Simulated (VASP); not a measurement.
# GaSb (Immm) in VASP: further runs, part 2 of 2

VASP 6.6.1. Earlier steps stand in the parts before.

## Step 5: Single point, PBE (27.87 Å³/atom)

This run uses another cell than the first one, of 27.87 Å³/atom.

The input, INCAR:

```
PREC = Accurate
ENCUT = 520
EDIFF = 1E-6
ISMEAR = 0
SIGMA = 0.15
LREAL = False
LASPH = True
NELM = 80
ALGO = Normal
ISIF = 2
LWAVE = False
LCHARG = False
GGA = PE
NBANDS = 16
```

The input, KPOINTS:

```
Automatic mesh
0
Gamma
  18 18 18
```

The input, POSCAR:

```
GaSb
1.0
   -1.7799197899      2.6544609813      2.9492705368
    1.7799197899     -2.6544609813      2.9492705368
    1.7799197899      2.6544609813     -2.9492705368
Ga Sb
1 1
Direct
    0.0000000000      0.0000000000      0.0000000000
    0.5000000000      0.5000000000      0.0000000000
```

Potentials or basis: VASP PAW PBE potentials, release 64 (Ga_d, Sb).

Command:

```console
$ cat potpaw_PBE.64/Ga_d/POTCAR potpaw_PBE.64/Sb/POTCAR > POTCAR
$ mpirun -np 1 vasp_std > vasp.out
```

OUTCAR:

```text
PREC = Accurate
   ENCUT = 520
   EDIFF = 1E-6
   ISMEAR = 0
   LREAL = False
   LASPH = True
   NELM = 80
   ISIF = 2
   GGA = PE

 ion  position               nearest neighbor table
   1  0.000  0.000  0.000-   2 2.95   2 2.95   2 3.20   2 3.20   2 3.20   2 3.20
   2  0.500  0.500  0.000-   1 2.95   1 2.95   1 3.20   1 3.20   1 3.20   1 3.20

  LATTYP: Found a body centered orthorhombic cell.
 ALAT       =     3.5598395798
 B/A-ratio  =     1.4913374166
 C/A-ratio  =     1.6569682261

  Lattice vectors:

 A1 = (  -1.7799197899,   2.6544609813,   2.9492705368)
 A2 = (   1.7799197899,  -2.6544609813,   2.9492705368)
 A3 = (   1.7799197899,   2.6544609813,  -2.9492705368)

Analysis of symmetry for initial positions (statically):
=====================================================================
 Subroutine PRICEL returns:
 Original cell was already a primitive cell.

 Routine SETGRP: Setting up the symmetry group for a
 body centered orthorhombic supercell.

 Subroutine GETGRP returns: Found  8 space group operations
 (whereof  8 operations were pure point group operations)
 out of a pool of  8 trial point group operations.

The static configuration has the point symmetry D_2h.

Analysis of symmetry for dynamics (positions and initial velocities):
=====================================================================
 Subroutine PRICEL returns:
 Original cell was already a primitive cell.

 Routine SETGRP: Setting up the symmetry group for a
 body centered orthorhombic supercell.

 Subroutine GETGRP returns: Found  8 space group operations
 (whereof  8 operations were pure point group operations)
 out of a pool of  8 trial point group operations.

The dynamic configuration has the point symmetry D_2h.
[... 112 lines left out ...]
   EMIN   =  10.00;   EMAX   =-10.00  energy-range for DOS
   EFERMI =   0.00;   METHOD = LEGACY
   ISMEAR =     0;   SIGMA  =   0.15  broadening in eV -4-tet -1-fermi 0-gaus
   EFERMI_NEDOS =   21; number of points for ismear=-14 and -15
   IALGO  =     38    algorithm
   IMIX   =      4    mixing-type and parameters
     AMIX     =   0.40;   BMIX     =  1.00
     AMIX_MAG =   1.60;   BMIX_MAG =  1.00
  volume/ion in A,a.u.               =      27.87       188.07
  Fermi-wavevector in a.u.,A,eV,Ry     =   1.123178  2.122498 17.164138  1.261529
  Thomas-Fermi vector in A             =   2.259842
   LORBIT       =      0    0 simple, 1 ext, 2 COOP (PROOUT), +10 PAW based schemes
   GGA     = PE    functional components
   LHFCALC =     F    Hartree Fock is set to
   AEXX    =    0.0000 exact exchange contribution
   IVDW    =     0    specifies the selected vdW correction
   LEPSILON=     F    determine dielectric tensor
   LRPA    =     F    only Hartree local field effects (RPA)
 non-spin polarized calculation
 Gauss-broadening in eV      SIGMA  =   0.15
  energy-cutoff  :      520.00
  volume of cell :       55.74
 maximum number of plane-waves:      1522
   NGX = 17   NGY = 17   NGZ = 17

 number of electron      17.9999989 magnetization

 Free energy of the ion-electron system (eV)
  ---------------------------------------------------
  ext. energy  EPLUGINS =         0.00000000
  ---------------------------------------------------
  free energy    TOTEN  =        -6.82099360 eV

  energy without entropy =       -6.80957942  energy(sigma->0) =       -6.81528651

 E-fermi :   4.9924     XC(G=0):  -9.5893

 val. band max:        4.9902191460   @ k =  -0.3333  -0.3889   0.1111
 cond. band min:       4.9941212417   @ k =  -0.3889   0.2222   0.0556
 fundamental gap:      0.0039020957
 Fermi energy:         4.9923997607

 k-point     1 :       0.0000    0.0000    0.0000
  band No.  band energies     occupation
      1      -9.7742      2.00000
      2      -9.7406      2.00000
      3      -9.7214      2.00000
      4      -9.7162      2.00000
      5      -9.7157      2.00000
      6      -5.8906      2.00000
[... 433 lines left out ...]
      3      -9.7271      2.00000
      4      -9.7151      2.00000
      5      -9.7117      2.00000
      6      -5.3479      2.00000
[... 8 lines left out ...]
     15      13.0283      0.00000
     16      14.3490      0.00000

 [... further k-points ...]

------------------------ aborting loop because EDIFF is reached ----------------------------------------

  FORCE on cell =-STRESS in cart. coord.  units (eV):
  Direction    XX          YY          ZZ          XY          YZ          ZX
  --------------------------------------------------------------------------------------
  -------------------------------------------------------------------------------------
  Total       -2.2910747     -1.8932578     -1.3432560      0.0000000      0.0000000      0.0000000
  in kB      -65.8564693    -54.4213065    -38.6116178      0.0000000      0.0000000      0.0000000
  external PRESSURE =     -52.9631312 kB  Pullay stress =       0.0000000 kB

 VOLUME and BASIS-vectors are now :
 -----------------------------------------------------------------------------
  energy-cutoff  :      520.00
  volume of cell :       55.74
      direct lattice vectors                 reciprocal lattice vectors
    -1.779919790  2.654460981  2.949270537     0.000000000  0.188362158  0.169533447
     1.779919790 -2.654460981  2.949270537     0.280911535  0.000000000  0.169533447
     1.779919790  2.654460981 -2.949270537     0.280911535  0.188362158  0.000000000

 POSITION                                       TOTAL-FORCE (eV/Angst)
 -----------------------------------------------------------------------------------
      0.00000      0.00000      0.00000        -0.000000     -0.000000      0.000000
      0.00000      0.00000      2.94927         0.000000      0.000000     -0.000000
 -----------------------------------------------------------------------------------
    total drift:                               -0.000000      0.000000      0.000000

  FREE ENERGIE OF THE ION-ELECTRON SYSTEM (eV)
  ---------------------------------------------------
  free  energy   TOTEN  =        -6.8209935968 eV

  energy  without entropy=       -6.8095794181  energy(sigma->0) =       -6.81528651
```

OSZICAR:

```text
N       E                     dE             d eps       ncg     rms          rms(c)
DAV:   1     0.787487889000E+02    0.78749E+02   -0.85392E+03 28048   0.139E+03
DAV:   2    -0.891799036931E+00   -0.79641E+02   -0.76894E+02 32688   0.296E+02
DAV:   3    -0.673796927474E+01   -0.58462E+01   -0.58206E+01 33288   0.622E+01
DAV:   4    -0.683812365969E+01   -0.10015E+00   -0.10013E+00 34592   0.898E+00
DAV:   5    -0.684040391739E+01   -0.22803E-02   -0.22802E-02 36136   0.122E+00    0.188E+00
DAV:   6    -0.682329020692E+01    0.17114E-01   -0.37599E-02 36888   0.273E+00    0.103E+00
DAV:   7    -0.682091869290E+01    0.23715E-02   -0.12183E-02 41144   0.105E+00    0.208E-01
DAV:   8    -0.682096432058E+01   -0.45628E-04   -0.16136E-03 36144   0.467E-01    0.365E-02
DAV:   9    -0.682099315182E+01   -0.28831E-04   -0.10749E-04 35184   0.928E-02    0.174E-02
DAV:  10    -0.682099359679E+01   -0.44497E-06   -0.69530E-06 37200   0.284E-02
   1 F= -.68209936E+01 E0= -.68152865E+01  d E =-.114142E-01
```

Run time: 2.8 min. Hardware: 1 thread of Intel Xeon 6975P-C (Granite Rapids), shared host; peak memory 0.84 GiB.

What came out:

```
Free energy            : -6.8210 eV
Pressure               : -5.3 GPa
Band gap on the k mesh : zero (bands 9 and 10 overlap by 4.35 eV)
```

Caveat: the cell stands under tension; spin-orbit coupling is left out, which moves the levels of the heavy elements.

## Step 6: Single point, PBE (27.87 Å³/atom)

This run uses another cell than the first one, of 27.87 Å³/atom.

The input, INCAR:

```
SYSTEM = GaSb
  PREC = Accurate
  ENCUT = 520
  EDIFF = 1E-7
  ISMEAR = 0
  SIGMA = 0.15
  LREAL = .FALSE.
  LASPH = .TRUE.
  NELM = 100
  ALGO = Normal
  ISIF = 2
  LWAVE = .FALSE.
  LCHARG = .FALSE.
  GGA = PE
  NBANDS = 16
```

The input, KPOINTS:

```
regular mesh
0
G
  18 18 18
  0 0 0
```

The input, POSCAR:

```
GaSb
1.0
   -1.5994927970      2.8001765703      3.1111695802
    1.5994927970     -2.8001765703      3.1111695802
    1.5994927970      2.8001765703     -3.1111695802
Ga Sb
1 1
Direct
    0.0000000000      0.0000000000      0.0000000000
    0.5000000000      0.5000000000      0.0000000000
```

Potentials or basis: VASP PAW PBE potentials, release 64 (Ga_d, Sb).

Command:

```console
$ cat potpaw_PBE.64/Ga_d/POTCAR potpaw_PBE.64/Sb/POTCAR > POTCAR
$ mpirun -np 1 vasp_std > vasp.out
```

Run time: 5.6 min. Hardware: 1 thread of Intel Xeon 6975P-C (Granite Rapids), shared host; peak memory 0.87 GiB.

It converged, with:

| Item | Value |
| --- | --- |
| Free energy | -6.8174 eV |
| Pressure | -5.2 GPa |
| Band gap on the k mesh | zero (bands 9 and 10 overlap by 3.73 eV) |

Stress tensor (GPa, compression positive):
```
-3.68  0.00  0.00
 0.00 -5.16  0.00
 0.00  0.00 -6.80
```

Levels at points of the mesh, in eV from the Fermi level:
```
           k point  band 7  band 8  band 9  band 10  band 11  band 12
(0.00, 0.00, 0.00)   -3.79   -2.00   -1.29     3.58     4.87     4.93
(0.50, 0.00, 0.00)   -7.22   -0.38    1.27     1.51     2.40     4.55
(0.00, 0.50, 0.00)   -5.32   -1.84   -0.24    -0.06     1.43     2.09
(0.50, 0.50, 0.00)   -4.24   -3.25   -1.82    -1.14     3.60     3.67
(0.50, 0.50, 0.50)   -5.60   -4.22   -4.01     3.45     7.25     7.70
```

Caveat: the cell stands under tension; spin-orbit coupling is left out, which moves the levels of the heavy elements.

## Step 7: Overview

```csv
cell,gap on the mesh (eV),pressure (GPa)
"a = 4.122 Å, angles 135.0, 103.6, 93.3°, 2 atoms",none,3.3
"a = 4.082 Å, angles 132.8, 104.4, 94.1°, 2 atoms",none,3.5
"a = 4.165 Å, angles 137.1, 103.0, 92.4°, 2 atoms",none,3.5
"a = 4.349 Å, angles 131.7, 104.8, 94.6°, 2 atoms",none,-5.3
"a = 4.481 Å, angles 138.2, 102.6, 92.1°, 2 atoms",none,-5.2
```

Alike in all rows: task single point; level PBE; potentials or basis VASP PAW PBE potentials, release 64 (Ga_d, Sb); no spin polarisation; k mesh 18 × 18 × 18; cutoff (eV) 520; smearing gaussian 0.15 eV.

Caveats: spin-orbit coupling is left out, which moves the levels of the heavy elements; the cell stands under pressure (at least some runs); the cell stands under tension (at least some runs).

Absolute energies hang on the potentials; compare differences alone.
